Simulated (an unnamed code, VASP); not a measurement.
**Two plane-wave programs on W2AuN3**

```xyz
6
Lattice="1.8876 -6.5985 0.0000 1.8876 6.5985 0.0000 0.0000 0.0000 3.1827" Properties=species:S:1:pos:R:3 pbc="T T T"
W     1.8876   -1.9400    0.0000
W     1.8876    1.9400    0.0000
Au    0.0000    0.0000    1.5913
N     1.8876   -4.1902    0.0000
N     1.8876    0.0000    0.0000
N     1.8876    4.1902    0.0000
```

Change from the starting cell: species swapped into the NaCu2O3 type (Cmmm, No. 65).

Alike in both runs: functional PBE; k mesh 3 × 3 × 3; occupations gaussian, width 0.15 eV; no spin polarisation.

The unnamed code relaxed the structure, and its values are those at the end. VASP's run is a single point on that final structure, the one shown.

```csv
,VASP,unnamed code
version,VASP 6.6.1,unnamed code
potentials or method,"VASP PAW PBE potentials, release 64 (W_sv, Au_sv_GW, N)","scalar-relativistic, plane waves, PAW"
plane-wave cutoff (eV),700,420
valence electrons in the cell,62,62
```

```csv
,VASP,unnamed code,unnamed code less VASP
gap on the k mesh at the Fermi level (eV),none,none,-
pressure (GPa),0.6,0.0,-0.62
rms of the force components (eV/Å),0.012,0.002,-0.0102
```

A gap of «none» marks a metal or a gap that the smearing closes. With one functional, cell and mesh, what is left measures potentials, basis and numerics.

The k mesh is coarse, so the values compare programs but aren't converged. Neither program's run includes spin-orbit coupling.

Run times:

- unnamed code: 20 s of wall time on 1 thread of an Arm Neoverse V1, started by `dft run input.yaml --threads 1 --pin off --max-ram 2560MiB --backend cpu --events-out ev --progress --plain --runs-dir out`.

Each run was timed once on a shared host, so it is rough. The unnamed code's time covers its whole relaxation, of 8 steps. The unnamed code was a development build. These times show the scale of the cost.
